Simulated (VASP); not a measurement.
# Mg2O5 (cubic X2O5 type) (Pn-3m) in VASP: further runs, part 2 of 2

VASP 6.6.1.

### Step 3. Single point, PBE

The input, INCAR:

```
SYSTEM = Mg2O5
ALGO = Normal
EDIFF = 1E-7
ENCUT = 520
GGA = PE
ISIF = 2
ISMEAR = -1
LASPH = .True.
LCHARG = .False.
LREAL = .False.
LWAVE = .False.
NBANDS = 47
NELM = 100
PREC = Accurate
SIGMA = 0.06122561905347299
```

The input, KPOINTS:

```
k-points
0
Gamma
  11 11 11
  0 0 0
```

The input, POSCAR:

```
Mg2O5
1.0
    5.0730894730      0.0000000000      0.0000000000
    0.0000000000      5.0730894730      0.0000000000
    0.0000000000      0.0000000000      5.0730894730
Mg O
4 10
Direct
    0.0000000000      0.0000000000      0.0000000000
    0.5000000000      0.5000000000      0.0000000000
    0.5000000000      0.0000000000      0.5000000000
    0.0000000000      0.5000000000      0.5000000000
    0.5000000000      0.0000000000      0.0000000000
    0.0000000000      0.5000000000      0.0000000000
    0.0000000000      0.0000000000      0.5000000000
    0.5000000000      0.5000000000      0.5000000000
    0.7500000000      0.7500000000      0.2500000000
    0.7500000000      0.2500000000      0.7500000000
    0.2500000000      0.7500000000      0.7500000000
    0.7500000000      0.2500000000      0.2500000000
    0.2500000000      0.7500000000      0.2500000000
    0.2500000000      0.2500000000      0.7500000000
```

Potentials or basis: VASP PAW PBE potentials, release 64 (Mg, O).

On the command line:

```
$ cat potpaw_PBE.64/Mg/POTCAR potpaw_PBE.64/O/POTCAR > POTCAR
$ mpirun -np 1 vasp_std > vasp.out
```

OUTCAR:

```text
SYSTEM = Mg2O5
   EDIFF = 1E-7
   ENCUT = 520
   GGA = PE
   ISIF = 2
   ISMEAR = -1
   LASPH = .True.
   LREAL = .False.
   NELM = 100
   PREC = Accurate

 ion  position               nearest neighbor table
   1  0.000  0.000  0.000-   9 2.20  10 2.20  11 2.20  12 2.20  13 2.20  14 2.20   5 2.54   6 2.54
                             7 2.54   7 2.54   6 2.54   5 2.54   3 3.59   4 3.59   2 3.59   2 3.59
   2  0.500  0.500  0.000-   9 2.20  10 2.20  11 2.20  12 2.20  13 2.20  14 2.20   5 2.54   6 2.54
                             8 2.54   8 2.54   5 2.54   6 2.54   3 3.59   4 3.59   1 3.59   1 3.59
   3  0.500  0.000  0.500-   9 2.20  10 2.20  11 2.20  12 2.20  13 2.20  14 2.20   5 2.54   7 2.54
                             8 2.54   5 2.54   8 2.54   7 2.54   1 3.59   2 3.59   1 3.59   2 3.59
   4  0.000  0.500  0.500-   9 2.20  10 2.20  11 2.20  12 2.20  13 2.20  14 2.20   6 2.54   7 2.54
                             8 2.54   6 2.54   7 2.54   8 2.54   1 3.59   2 3.59   1 3.59   1 3.59
   5  0.500  0.000  0.000-   1 2.54   2 2.54   3 2.54   3 2.54   2 2.54   1 2.54
   6  0.000  0.500  0.000-   1 2.54   2 2.54   4 2.54   4 2.54   1 2.54   2 2.54
   7  0.000  0.000  0.500-   1 2.54   3 2.54   4 2.54   1 2.54   4 2.54   3 2.54
   8  0.500  0.500  0.500-   2 2.54   3 2.54   4 2.54   2 2.54   3 2.54   4 2.54
   9  0.750  0.750  0.250-   1 2.20   2 2.20   3 2.20   4 2.20
  10  0.750  0.250  0.750-   1 2.20   2 2.20   3 2.20   4 2.20
  11  0.250  0.750  0.750-   1 2.20   2 2.20   3 2.20   4 2.20
  12  0.750  0.250  0.250-   1 2.20   2 2.20   3 2.20   4 2.20
  13  0.250  0.750  0.250-   1 2.20   2 2.20   3 2.20   4 2.20
  14  0.250  0.250  0.750-   1 2.20   2 2.20   3 2.20   4 2.20

  LATTYP: Found a simple cubic cell.
 ALAT       =     5.0730894730

  Lattice vectors:

 A1 = (   5.0730894730,   0.0000000000,   0.0000000000)
 A2 = (   0.0000000000,   5.0730894730,   0.0000000000)
 A3 = (   0.0000000000,   0.0000000000,   5.0730894730)

Analysis of symmetry for initial positions (statically):
=====================================================================
 Subroutine PRICEL returns:
[... 188 lines left out ...]

 Free energy of the ion-electron system (eV)
  ---------------------------------------------------
  ext. energy  EPLUGINS =         0.00000000
  ---------------------------------------------------
  free energy    TOTEN  =       -58.94337812 eV

  energy without entropy =      -58.68392305  energy(sigma->0) =      -58.81365059

 E-fermi :   3.4482     XC(G=0): -11.0203

 val. band max:        3.4460422753   @ k =   0.3636   0.0909   0.0909
 cond. band min:       3.4531420374   @ k =   0.3636   0.3636   0.0000
 fundamental gap:      0.0070997622
 Fermi energy:         3.4481582982

 k-point     1 :       0.0000    0.0000    0.0000
  band No.  band energies     occupation
      1     -16.7232      2.00000
      2     -14.3942      2.00000
      3     -14.3942      2.00000
      4     -14.2436      2.00000
      5     -14.2436      2.00000
      6     -14.2436      2.00000
[... 1165 lines left out ...]
     45      12.3410      0.00000
     46      14.2908      0.00000

 [... further k-points ...]

 [bands above 46 left out]

------------------------ aborting loop because EDIFF is reached ----------------------------------------

  FORCE on cell =-STRESS in cart. coord.  units (eV):
  Direction    XX          YY          ZZ          XY          YZ          ZX
  --------------------------------------------------------------------------------------
  -------------------------------------------------------------------------------------
  Total        6.2315554      6.2315554      6.2315554      0.0000000      0.0000000      0.0000000
  in kB       76.4697155     76.4697155     76.4697155      0.0000000      0.0000000      0.0000000
  external PRESSURE =      76.4697155 kB  Pullay stress =       0.0000000 kB

 VOLUME and BASIS-vectors are now :
 -----------------------------------------------------------------------------
  energy-cutoff  :      520.00
  volume of cell :      130.56
      direct lattice vectors                 reciprocal lattice vectors
     5.073089473  0.000000000  0.000000000     0.197118542  0.000000000  0.000000000
     0.000000000  5.073089473  0.000000000     0.000000000  0.197118542  0.000000000
     0.000000000  0.000000000  5.073089473     0.000000000  0.000000000  0.197118542

 POSITION                                       TOTAL-FORCE (eV/Angst)
 -----------------------------------------------------------------------------------
      0.00000      0.00000      0.00000        -0.000000      0.000000      0.000000
      2.53654      2.53654      0.00000        -0.000000      0.000000      0.000000
      2.53654      0.00000      2.53654        -0.000000      0.000000      0.000000
      0.00000      2.53654      2.53654        -0.000000      0.000000      0.000000
      2.53654      0.00000      0.00000        -0.000000      0.000000      0.000000
      0.00000      2.53654      0.00000        -0.000000      0.000000      0.000000
      0.00000      0.00000      2.53654        -0.000000      0.000000      0.000000
      2.53654      2.53654      2.53654        -0.000000      0.000000      0.000000
      3.80482      3.80482      1.26827        -0.000000      0.000000     -0.000000
      3.80482      1.26827      3.80482        -0.000000     -0.000000      0.000000
      1.26827      3.80482      3.80482         0.000000     -0.000000     -0.000000
      3.80482      1.26827      1.26827        -0.000000      0.000000      0.000000
      1.26827      3.80482      1.26827        -0.000000     -0.000000     -0.000000
      1.26827      1.26827      3.80482         0.000000      0.000000     -0.000000
 -----------------------------------------------------------------------------------
    total drift:                               -0.000000      0.000000      0.000000

  FREE ENERGIE OF THE ION-ELECTRON SYSTEM (eV)
  ---------------------------------------------------
  free  energy   TOTEN  =       -58.9433781227 eV

  energy  without entropy=      -58.6839230506  energy(sigma->0) =      -58.81365059
```

OSZICAR:

```text
N       E                     dE             d eps       ncg     rms          rms(c)
DAV:   1     0.370134408055E+03    0.37013E+03   -0.36746E+04  5440   0.137E+03
DAV:   2    -0.391786556791E+02   -0.40931E+03   -0.39283E+03  6723   0.293E+02
DAV:   3    -0.635928518802E+02   -0.24414E+02   -0.23671E+02  5985   0.722E+01
DAV:   4    -0.638218658698E+02   -0.22901E+00   -0.22868E+00  5817   0.774E+00
DAV:   5    -0.638242781523E+02   -0.24123E-02   -0.24118E-02  5999   0.706E-01    0.152E+01
DAV:   6    -0.642514499725E+02   -0.42717E+00   -0.24385E+01  5642   0.316E+01    0.213E+01
DAV:   7    -0.591924475849E+02    0.50590E+01   -0.13323E+01  6132   0.197E+01    0.454E+00
DAV:   8    -0.589768153887E+02    0.21563E+00   -0.13885E+00  5530   0.563E+00    0.197E+00
DAV:   9    -0.589469064464E+02    0.29909E-01   -0.16723E-01  5929   0.226E+00    0.776E-01
DAV:  10    -0.589425628134E+02    0.43436E-02   -0.14945E-02  5782   0.685E-01    0.227E-01
DAV:  11    -0.589430858969E+02   -0.52308E-03   -0.38745E-03  5992   0.282E-01    0.746E-02
DAV:  12    -0.589433711702E+02   -0.28527E-03   -0.41593E-04  5817   0.995E-02    0.378E-02
DAV:  13    -0.589433814157E+02   -0.10246E-04   -0.76366E-05  6006   0.442E-02    0.222E-02
DAV:  14    -0.589433781743E+02    0.32414E-05   -0.30165E-05  5894   0.274E-02    0.415E-03
DAV:  15    -0.589433784205E+02   -0.24612E-06   -0.40969E-06  6053   0.100E-02    0.466E-03
DAV:  16    -0.589433780615E+02    0.35901E-06   -0.11502E-06  5936   0.523E-03    0.101E-03
DAV:  17    -0.589433781227E+02   -0.61273E-07   -0.57943E-08  3724   0.125E-03
   1 F= -.58943378E+02 E0= -.58813651E+02  d E =-.259455E+00
```

Wall time 6.4 min (1 thread of Intel Xeon Platinum 8488C (Sapphire Rapids), shared host); peak memory 0.39 GiB.

Results:

| Quantity | Value |
| --- | --- |
| Free energy | -58.9434 eV |
| Pressure | 7.6 GPa |
| Band gap on the k mesh | zero (bands 34 and 35 overlap by 0.31 eV) |

Caveat: the cell stands under pressure; semilocal functionals underestimate gaps, and a narrow one can read as zero.
